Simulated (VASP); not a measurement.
# GaN in VASP: further runs

The runs below take GaN through single point, with PBE+D3(BJ).

All numbers are computed with VASP 6.6.1; they aren't measurements. Logs are shortened: lines on timing, memory, paths and dates and some standing lists are left out, and cuts for length are marked.

**1. The cell of the first run**

The cell holds a slab with vacuum, 2 atoms: a = 3.275 Å, b = 3.275 Å, c = 28.000 Å, α = 90.00°, β = 90.00°, γ = 120.00°.

**2. Single point, PBE+D3(BJ)**

The input, INCAR:

```
PREC = Accurate
ENCUT = 520
EDIFF = 1E-6
ISMEAR = 0
SIGMA = 0.02
LREAL = F
LASPH = T
NELM = 120
ALGO = Normal
ISIF = 2
LWAVE = F
LCHARG = F
LDIPOL = T
IDIPOL = 3
DIPOL = 0.5 0.5 0.500
GGA = PE
IVDW = 12
NBANDS = 16
GGA_COMPAT = F
NELMDL = -8
```

The input, KPOINTS:

```
regular mesh
0
Gamma
  12 12 1
```

The input, POSCAR:

```
GaN
1.0
    3.2750000000      0.0000000000      0.0000000000
   -1.6375000000      2.8362331974      0.0000000000
    0.0000000000      0.0000000000     28.0000000000
Ga N
1 1
Direct
    0.3333333333      0.6666666667      0.5101964286
    0.6666666667      0.3333333333      0.4898035714
```

Potentials or basis: VASP PAW PBE potentials, release 64 (Ga_d, N).

Started as:

```bash
$ cat potpaw_PBE.64/Ga_d/POTCAR potpaw_PBE.64/N/POTCAR > POTCAR
$ mpirun -np 1 vasp_std > vasp.out
```

OUTCAR:

```text
PREC = Accurate
   ENCUT = 520
   EDIFF = 1E-6
   ISMEAR = 0
   LREAL = F
   LASPH = T
   NELM = 120
   ISIF = 2
   GGA = PE
   IVDW = 12
   NELMDL = -8
 IVDW          = 12

 ion  position               nearest neighbor table
   1  0.333  0.667  0.510-   2 1.98   2 1.98   2 1.98
   2  0.667  0.333  0.490-   1 1.98   1 1.98   1 1.98

  LATTYP: Found a hexagonal cell.
 ALAT       =     3.2750000000
 C/A-ratio  =     8.5496183206

  Lattice vectors:

 A1 = (   3.2750000000,   0.0000000000,   0.0000000000)
 A2 = (  -1.6375000000,   2.8362331974,   0.0000000000)
 A3 = (   0.0000000000,   0.0000000000,  28.0000000000)

Analysis of symmetry for initial positions (statically):
=====================================================================
 Subroutine PRICEL returns:
 Original cell was already a primitive cell.

 Routine SETGRP: Setting up the symmetry group for a
 hexagonal supercell.

 Subroutine GETGRP returns: Found  6 space group operations
 (whereof  6 operations were pure point group operations)
 out of a pool of 24 trial point group operations.

The static configuration has the point symmetry C_3v.

Analysis of symmetry for dynamics (positions and initial velocities):
=====================================================================
 Subroutine PRICEL returns:
 Original cell was already a primitive cell.

 Routine SETGRP: Setting up the symmetry group for a
 hexagonal supercell.

 Subroutine GETGRP returns: Found  6 space group operations
 (whereof  6 operations were pure point group operations)
 out of a pool of 24 trial point group operations.

The dynamic configuration has the point symmetry C_3v.

 Subroutine INISYM returns: Found  6 space group operations
 (whereof  6 operations are pure point group operations),
 and found     1 'primitive' translations

----------------------------------------------------------------------------------------

                                     Primitive cell

  volume of cell :     260.0826

  direct lattice vectors                    reciprocal lattice vectors
     3.275000000  0.000000000  0.000000000     0.305343511  0.176290159  0.000000000
    -1.637500000  2.836233197  0.000000000     0.000000000  0.352580317  0.000000000
     0.000000000  0.000000000 28.000000000     0.000000000  0.000000000  0.035714286

  length of vectors
     3.275000000  3.275000000 28.000000000     0.352580317  0.352580317  0.035714286

  position of ions in fractional coordinates (direct lattice)
     0.333333333  0.666666667  0.510196429
     0.666666667  0.333333333  0.489803571

  ion indices of the primitive-cell ions
   primitive index   ion index
                 1           1
                 2           2

----------------------------------------------------------------------------------------

 KPOINTS: regular mesh

Automatic generation of k-mesh.
 Grid dimensions read from file:
 generate k-points for:   12   12    1

 Generating k-lattice:

  Cartesian coordinates                     Fractional coordinates (reciprocal lattice)
     0.025445293  0.014690847  0.000000000     0.083333333 -0.000000000  0.000000000
     0.000000000  0.029381693  0.000000000     0.000000000  0.083333333  0.000000000
     0.000000000  0.000000000  0.035714286     0.000000000  0.000000000  1.000000000

  Length of vectors
     0.029381693  0.029381693  0.035714286

  Shift w.r.t. Gamma in fractional coordinates (k-lattice)
     0.000000000  0.000000000  0.000000000

 Subroutine IBZKPT returns following result:
 ===========================================

 Found     19 irreducible k-points:

 Following reciprocal coordinates:
            Coordinates               Weight
  0.000000  0.000000  0.000000      1.000000
  0.083333 -0.000000  0.000000      6.000000
  0.166667  0.000000  0.000000      6.000000
  0.250000  0.000000  0.000000      6.000000
  0.333333 -0.000000  0.000000      6.000000
  0.416667 -0.000000  0.000000      6.000000
[... 11 lines left out ...]
  0.333333  0.250000  0.000000     12.000000
  0.333333  0.333333  0.000000      2.000000
   k-points           NKPTS =     19   k-points in BZ     NKDIM =     19   number of bands    NBANDS=     16
   number of dos      NEDOS =    301   number of ions     NIONS =      2
   total plane-waves  NPLWV = 120960
   dimension x,y,z NGX =    24 NGY =   24 NGZ =  210
   dimension x,y,z NGXF=    48 NGYF=   48 NGZF=  420
   ions per type =               1   1
   NGX,Y,Z   is equivalent  to a cutoff of  12.18, 12.18, 12.47 a.u.
   NGXF,Y,Z  is equivalent  to a cutoff of  24.37, 24.37, 24.94 a.u.
 SYSTEM =  unknown system
   PREC   = accura    normal or accurate (medium, high low for compatibility)
   ISTART =      0    job   : 0-new  1-cont  2-samecut
   ICHARG =      2    charge: 1-file 2-atom 10-const
   ISPIN  =      1    spin polarized calculation?
   LNONCOLLINEAR =      F non collinear calculations
   LSORBIT =      F    spin-orbit coupling
   LASPH  =      T    aspherical Exc in radial PAW
   ENCUT  =  520.0 eV  38.22 Ry    6.18 a.u.   6.09  6.09 52.06*2*pi/ulx,y,z
   NELM   =    120;   NELMIN=  2; NELMDL= -8     # of ELM steps
   EDIFF  = 0.1E-05   stopping-criterion for ELM
   LREAL  =      F    real-space projection
   EDIFFG = 0.1E-04   stopping-criterion for IOM
   NSW    =      0    number of steps for IOM
   IBRION =     -1    ionic relax: 0-MD 1-quasi-New 2-CG
   NFREE  =      0    steps in history (QN), initial steepest desc. (CG)
   ISIF   =      2    stress and relaxation
   ISYM   =      2    0-nonsym 1-usesym 2-fastsym
   POTIM  = 0.5000    time-step for ionic-motion
   TEBEG  =    0.0;   TEEND  =   0.0 temperature during run
   PSTRESS=    0.0 pullay stress
   NELECT =      18.0000    total number of electrons
   NUPDOWN=      -1.0000    fix difference up-down
   EMIN   =  10.00;   EMAX   =-10.00  energy-range for DOS
   EFERMI =   0.00;   METHOD = LEGACY
   ISMEAR =     0;   SIGMA  =   0.02  broadening in eV -4-tet -1-fermi 0-gaus
   EFERMI_NEDOS =   21; number of points for ismear=-14 and -15
   IALGO  =     38    algorithm
   IMIX   =      4    mixing-type and parameters
     AMIX     =   0.40;   BMIX     =  1.00
     AMIX_MAG =   1.60;   BMIX_MAG =  1.00
  volume/ion in A,a.u.               =     130.04       877.56
  Fermi-wavevector in a.u.,A,eV,Ry     =   0.672143  1.270167  6.146795  0.451777
  Thomas-Fermi vector in A             =   1.748175
   LORBIT       =      0    0 simple, 1 ext, 2 COOP (PROOUT), +10 PAW based schemes
   GGA     = PE    functional components
   LHFCALC =     F    Hartree Fock is set to
   AEXX    =    0.0000 exact exchange contribution
   IVDW    =    12    specifies the selected vdW correction
   LEPSILON=     F    determine dielectric tensor
   LRPA    =     F    only Hartree local field effects (RPA)
 non-spin polarized calculation
 Gauss-broadening in eV      SIGMA  =   0.02
  energy-cutoff  :      520.00
  volume of cell :      260.08
 maximum number of plane-waves:      7062
   NGX = 13   NGY = 13   NGZ =105

 number of electron      18.0000004 magnetization

 dipolmoment           0.000000      0.000000     -0.138858 electrons x Angstroem

 Free energy of the ion-electron system (eV)
  ---------------------------------------------------
  ext. energy  EPLUGINS =         0.00000000
  ---------------------------------------------------
  free energy    TOTEN  =       -10.74341145 eV

  energy without entropy =      -10.74341145  energy(sigma->0) =      -10.74341145

 E-fermi :  -4.5041     XC(G=0):  -1.6232

 val. band max:       -4.6371332810   @ k =   0.0000   0.0000   0.0000
 cond. band min:      -3.0978525233   @ k =   0.0000   0.0000   0.0000
 fundamental gap:      1.5392807577
 Fermi energy:        -4.5041334735

 k-point     1 :       0.0000    0.0000    0.0000
  band No.  band energies     occupation
      1     -19.0672      2.00000
      2     -17.9782      2.00000
      3     -17.9782      2.00000
      4     -17.8435      2.00000
      5     -17.8435      2.00000
      6     -17.3438      2.00000
[... 8 lines left out ...]
     15       2.0885      0.00000
     16       2.3892      0.00000

 k-point     2 :       0.0833   -0.0000    0.0000
  band No.  band energies     occupation
      1     -19.0393      2.00000
      2     -17.9879      2.00000
      3     -17.9722      2.00000
      4     -17.8477      2.00000
      5     -17.8389      2.00000
      6     -17.2847      2.00000
[... 8 lines left out ...]
     15       2.2111      0.00000
     16       2.5067      0.00000

 k-point     3 :       0.1667    0.0000    0.0000
  band No.  band energies     occupation
      1     -18.9730      2.00000
      2     -18.0043      2.00000
      3     -17.9592      2.00000
      4     -17.8590      2.00000
      5     -17.8230      2.00000
      6     -17.1091      2.00000
[... 8 lines left out ...]
     15       2.5602      0.00000
     16       2.8498      0.00000

 k-point     4 :       0.2500    0.0000    0.0000
  band No.  band energies     occupation
      1     -18.9068      2.00000
      2     -18.0101      2.00000
      3     -17.9486      2.00000
      4     -17.8729      2.00000
      5     -17.7934      2.00000
      6     -16.8212      2.00000
[... 8 lines left out ...]
     15       3.0536      0.00000
     16       3.2924      0.00000

 k-point     5 :       0.3333   -0.0000    0.0000
  band No.  band energies     occupation
      1     -18.8672      2.00000
      2     -18.0049      2.00000
      3     -17.9440      2.00000
      4     -17.8834      2.00000
      5     -17.7569      2.00000
      6     -16.4530      2.00000
[... 8 lines left out ...]
     15       3.6820      0.00000
     16       3.9866      0.00000

 k-point     6 :       0.4167   -0.0000    0.0000
  band No.  band energies     occupation
      1     -18.8524      2.00000
      2     -17.9992      2.00000
      3     -17.9430      2.00000
      4     -17.8874      2.00000
      5     -17.7272      2.00000
      6     -16.1090      2.00000
[... 8 lines left out ...]
     15       4.3892      0.00000
     16       4.8366      0.00000

 k-point     7 :       0.5000    0.0000    0.0000
  band No.  band energies     occupation
      1     -18.8494      2.00000
      2     -17.9975      2.00000
      3     -17.9430      2.00000
      4     -17.8878      2.00000
      5     -17.7159      2.00000
      6     -15.9609      2.00000
[... 8 lines left out ...]
     15       4.5513      0.00000
     16       4.8801      0.00000

 k-point     8 :       0.0833    0.0833    0.0000
  band No.  band energies     occupation
      1     -18.9923      2.00000
      2     -18.0008      2.00000
      3     -17.9629      2.00000
      4     -17.8549      2.00000
      5     -17.8292      2.00000
      6     -17.1672      2.00000
[... 8 lines left out ...]
     15       2.4476      0.00000
     16       2.7433      0.00000

 k-point     9 :       0.1667    0.0833    0.0000
  band No.  band energies     occupation
      1     -18.9270      2.00000
      2     -18.0106      2.00000
      3     -17.9528      2.00000
      4     -17.8667      2.00000
      5     -17.8069      2.00000
      6     -16.9332      2.00000
[... 8 lines left out ...]
     15       2.8691      0.00000
     16       3.1884      0.00000
[... 77 lines left out ...]
 k-point    14 :       0.2500    0.1667    0.0000
  band No.  band energies     occupation
      1     -18.8486      2.00000
      2     -18.0012      2.00000
      3     -17.9543      2.00000
      4     -17.8826      2.00000
      5     -17.7596      2.00000
      6     -16.2871      2.00000
[... 8 lines left out ...]
     15       3.5033      0.00000
     16       4.3508      0.00000

 k-point    15 :       0.3333    0.1667    0.0000
  band No.  band energies     occupation
      1     -18.8349      2.00000
      2     -17.9905      2.00000
      3     -17.9585      2.00000
      4     -17.8862      2.00000
      5     -17.7430      2.00000
      6     -15.9641      2.00000
[... 8 lines left out ...]
     15       4.3764      0.00000
     16       4.9204      0.00000

 k-point    16 :       0.4167    0.1667    0.0000
  band No.  band energies     occupation
      1     -18.8315      2.00000
      2     -17.9859      2.00000
      3     -17.9605      2.00000
      4     -17.8869      2.00000
      5     -17.7372      2.00000
      6     -15.8285      2.00000
[... 8 lines left out ...]
     15       4.7852      0.00000
     16       4.9666      0.00000

 k-point    17 :       0.2500    0.2500    0.0000
  band No.  band energies     occupation
      1     -18.8299      2.00000
      2     -17.9893      2.00000
      3     -17.9622      2.00000
      4     -17.8862      2.00000
      5     -17.7520      2.00000
      6     -15.9651      2.00000
[... 8 lines left out ...]
     15       4.2292      0.00000
     16       4.8969      0.00000

 k-point    18 :       0.3333    0.2500    0.0000
  band No.  band energies     occupation
      1     -18.8212      2.00000
      2     -17.9786      2.00000
      3     -17.9685      2.00000
      4     -17.8882      2.00000
      5     -17.7502      2.00000
      6     -15.7506      2.00000
[... 8 lines left out ...]
     15       4.8270      0.00000
     16       5.6282      0.00000

 k-point    19 :       0.3333    0.3333    0.0000
  band No.  band energies     occupation
      1     -18.8160      2.00000
      2     -17.9728      2.00000
      3     -17.9725      2.00000
      4     -17.8896      2.00000
      5     -17.7545      2.00000
      6     -15.6676      2.00000
[... 8 lines left out ...]
     15       5.6142      0.00000
     16       5.8358      0.00000

------------------------ aborting loop because EDIFF is reached ----------------------------------------

 vacuum level on the upper side and lower side of the slab       (xc-potential included)        -1.334         1.319

 Edisp (eV)   -0.16791

 E8    (eV) :    -0.0714

  FORCE on cell =-STRESS in cart. coord.  units (eV):
  Direction    XX          YY          ZZ          XY          YZ          ZX
  --------------------------------------------------------------------------------------
  -------------------------------------------------------------------------------------
  Total      -2.58465    -2.58465    -1.46771     0.00000    -0.00000     0.00000
  in kB     -15.92214   -15.92214    -9.04147     0.00000    -0.00000     0.00000
  external pressure =      -13.63 kB  Pullay stress =        0.00 kB

 VOLUME and BASIS-vectors are now :
 -----------------------------------------------------------------------------
  energy-cutoff  :      520.00
  volume of cell :      260.08
      direct lattice vectors                 reciprocal lattice vectors
     3.275000000  0.000000000  0.000000000     0.305343511  0.176290159  0.000000000
    -1.637500000  2.836233197  0.000000000     0.000000000  0.352580317  0.000000000
     0.000000000  0.000000000 28.000000000     0.000000000  0.000000000  0.035714286

 POSITION                                       TOTAL-FORCE (eV/Angst)
 -----------------------------------------------------------------------------------
     -0.00000      1.89082     14.28550        -0.000000     -0.000000     -2.557746
      1.63750      0.94541     13.71450         0.000000      0.000000      2.557746
 -----------------------------------------------------------------------------------
    total drift:                                0.000001     -0.000001     -0.001566

  FREE ENERGIE OF THE ION-ELECTRON SYSTEM (eV)
  ---------------------------------------------------
  free  energy   TOTEN  =       -10.9113199418 eV

  energy  without entropy=      -10.9113199418  energy(sigma->0) =      -10.91131994

 vacuum level on the upper side and lower side of the slab        -0.433         2.272
```

It took 2 min on 1 thread of Intel Xeon (Emerald Rapids), shared host; peak memory 0.37 GiB.

What came out:

| Property | Result |
| --- | --- |
| Free energy | -10.9113 eV |
| Largest force | 2.558 eV/Å |
| Band gap on the k mesh | 1.54 eV |
| Dispersion energy per atom | -0.084 eV |

Forces on the atoms (eV/Å):
```
Ga   0.000  0.000 -2.558
N    0.000  0.000  2.558
```

Levels at points of the mesh, in eV from the valence-band top:
```csv
k point,band 6,band 7,band 8,band 9,band 10,band 11,band 12,band 13
"(0.00, 0.00, 0.00)",-12.71,-3.06,0.00,0.00,1.54,3.83,4.45,5.19
"(0.50, 0.00, 0.00)",-11.32,-5.37,-1.33,-0.63,2.71,4.97,7.68,8.62
```

**3. Single point, PBE+D3(BJ)**

This run uses another cell than the first one.

The input, INCAR:

```
ALGO = Normal
DIPOL = 0.5 0.5 0.500
EDIFF = 1E-6
ENCUT = 520
GGA = PE
GGA_COMPAT = False
IDIPOL = 3
ISIF = 2
ISMEAR = 0
IVDW = 12
LASPH = True
LCHARG = False
LDIPOL = True
LREAL = False
LWAVE = False
NBANDS = 16
NELM = 120
NELMDL = -8
PREC = Accurate
SIGMA = 0.02
```

The input, KPOINTS:

```
k-points
0
Gamma
  12 12 1
```

The input, POSCAR:

```
GaN
1.0
    3.0280000000      0.0000000000      0.0000000000
   -1.5140000000      2.6223249227      0.0000000000
    0.0000000000      0.0000000000     28.0000000000
Ga N
1 1
Direct
    0.3333333333      0.6666666667      0.5153035714
    0.6666666667      0.3333333333      0.4846964286
```

Potentials or basis: VASP PAW PBE potentials, release 64 (Ga_d, N).

Started as:

```bash
$ cat potpaw_PBE.64/Ga_d/POTCAR potpaw_PBE.64/N/POTCAR > POTCAR
$ mpirun -np 1 vasp_std > vasp.out
```

Wall time 4.1 min (1 thread of Intel Xeon 8481C, shared host); peak memory 0.35 GiB.

It converged, with:

```yaml
Free_energy: -9.9907 eV
Largest_force: 3.889 eV/Å
Band_gap_on_the_k_mesh: zero (filled and empty bands touch)
Dispersion_energy_per_atom: -0.098 eV
```

Forces in eV/Å, atoms in the order of the input:
```
Ga   0.000  0.000 -3.889
N    0.000  0.000  3.889
```

Levels at points of the mesh, in eV from the Fermi level:
```csv
k point,band 5,band 6,band 7,band 8,band 9,band 10,band 11,band 12,band 13,band 14
"(0.00, 0.00, 0.00)",-14.00,-13.85,-5.34,-0.01,0.00,0.00,2.49,2.96,3.99,5.08
"(0.50, 0.00, 0.00)",-13.83,-12.00,-6.16,-2.09,-1.41,1.00,3.80,7.40,7.69,8.21
```

**4. Single point, PBE+D3(BJ)**

This run uses another cell than the first one.

The input, INCAR:

```
SYSTEM = GaN
ALGO = Normal ; DIPOL = 0.5 0.5 0.500
EDIFF = 1E-6 ; ENCUT = 520
GGA = PE ; GGA_COMPAT = .FALSE.
IDIPOL = 3 ; ISIF = 2
ISMEAR = 0 ; IVDW = 12
LASPH = .TRUE. ; LCHARG = .FALSE.
LDIPOL = .TRUE. ; LREAL = .FALSE.
LWAVE = .FALSE. ; NBANDS = 16
NELM = 120 ; NELMDL = -8
PREC = Accurate ; SIGMA = 0.02
```

The input, KPOINTS:

```
k-points
0
G
  12 12 1
  0 0 0
```

The input, POSCAR:

```
GaN
1.0
    3.0900000000      0.0000000000      0.0000000000
   -1.5450000000      2.6760184977      0.0000000000
    0.0000000000      0.0000000000     28.0000000000
Ga N
1 1
Direct
    0.3333333333      0.6666666667      0.5025535714
    0.6666666667      0.3333333333      0.4974464286
```

Started as:

```bash
$ cat potpaw_PBE.64/Ga_d/POTCAR potpaw_PBE.64/N/POTCAR > POTCAR
$ mpirun -np 1 vasp_std > vasp.out
```

It took 2.7 min on 1 thread of Intel Xeon (Emerald Rapids), shared host; peak memory 0.35 GiB.

The run converged. Its results:

| Item | Value |
| --- | --- |
| Free energy | -11.4469 eV |
| Largest force | 0.372 eV/Å |
| Band gap on the k mesh | 2.61 eV |
| Dispersion energy per atom | -0.096 eV |

Forces on the atoms (eV/Å):
```
Ga   0.000  0.000 -0.372
N    0.000  0.000  0.372
```

Levels at points of the mesh, in eV from the valence-band top:
| k point | band 7 | band 8 | band 9 | band 10 | band 11 | band 12 |
| --- | --- | --- | --- | --- | --- | --- |
| (0.00, 0.00, 0.00) | -3.00 | 0.00 | 0.00 | 2.61 | 4.60 | 5.00 |
| (0.50, 0.00, 0.00) | -6.32 | -2.07 | -0.44 | 4.72 | 6.10 | 8.72 |

**5. Summary**

| cell | gap on the mesh (eV) | largest force (eV/Å) |
| --- | --- | --- |
| a = 3.275, b = 3.275, c = 28.000 Å, angles 90.0, 90.0, 120.0°, 2 atoms, atomic positions A | 1.54 | 2.56 |
| a = 3.028, b = 3.028, c = 28.000 Å, angles 90.0, 90.0, 120.0°, 2 atoms, atomic positions B | none | 3.89 |
| a = 3.090, b = 3.090, c = 28.000 Å, angles 90.0, 90.0, 120.0°, 2 atoms, atomic positions C | 2.61 | 0.37 |

Alike in all rows: task single point; level PBE+D3(BJ); potentials or basis VASP PAW PBE potentials, release 64 (Ga_d, N); no spin polarisation; k mesh 12 × 12 × 1; cutoff (eV) 520; smearing gaussian 0.02 eV.

Total energies depend on the potentials used, so only differences within one code and one set of settings carry meaning.

The gap in the log of VASP goes by the Fermi energy; the results here count the filled bands.